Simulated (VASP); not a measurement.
# Tb4WO: single point with PBE

Tb4WO:

```
Tb W O
1.0
     2.65199    1.53113    5.67898
    -2.65199    1.53113    5.67898
     0.00000   -3.06226    5.67898
Tb W O
4 1 1
Direct
  0.37563 0.37563 0.37563
  0.82534 0.82534 0.82534
  0.17466 0.17466 0.17466
  0.62437 0.62437 0.62437
  0.00000 0.00000 0.00000
  0.50000 0.50000 0.50000
```

The cell was generated, and may not be a known phase.

```
Program                : VASP 6.6.1
Task                   : single point
Functional             : PBE
Potentials or basis    : VASP PAW PBE potentials, release 64 (Tb_3, W_sv, O), 4f in core
Cutoff                 : 600 eV
k mesh                 : 6 × 6 × 6
Occupations            : gaussian, width 0.1 eV
Spin                   : no spin polarisation
Dipole correction      : no
Further INCAR settings : ALGO = Normal; EDIFF = 1e-06; NBANDS = 37
```

| Item | Value |
| --- | --- |
| Pressure | 1.7 GPa |
| Largest force | 0.092 eV/Å |
| Band gap on the k mesh | zero (bands 28 and 29 overlap by 0.48 eV) |

Forces in eV/Å, atoms in the order of the input:
```
Tb   0.000  0.000 -0.092
Tb   0.000  0.000 -0.051
Tb   0.000  0.000  0.051
Tb   0.000  0.000  0.092
W    0.000  0.000  0.000
O    0.000  0.000  0.000
```

Stress tensor (GPa, compression positive):
```
2.29 0.00 0.00
0.00 2.29 0.00
0.00 0.00 0.53
```

Levels at points of the mesh, in eV from the Fermi level:
| k point | band 26 | band 27 | band 28 | band 29 | band 30 | band 31 |
| --- | --- | --- | --- | --- | --- | --- |
| (0.00, 0.00, 0.00) | -0.60 | -0.32 | -0.04 | -0.04 | 0.10 | 1.99 |
| (0.50, 0.00, 0.00) | -0.58 | -0.44 | -0.27 | -0.25 | 0.01 | 1.04 |
| (0.50, 0.50, 0.00) | -0.63 | -0.53 | -0.41 | 0.24 | 0.51 | 1.19 |
| (0.50, 0.50, 0.50) | -0.16 | -0.16 | 0.02 | 0.02 | 0.28 | 1.16 |

Wall time 3.3 min on 1 thread of Intel(R) Xeon(R) 6975P-C (Granite Rapids), on a shared host, peak memory 0.49 GiB.

Caveat: spin-orbit coupling is left out, which moves the levels of the heavy elements; the 4f electrons are frozen in the core, so they carry no moment and show no levels; the run has no spin polarisation. Spin polarisation is off, so any magnetic state and its effect on volume and gap are missing.
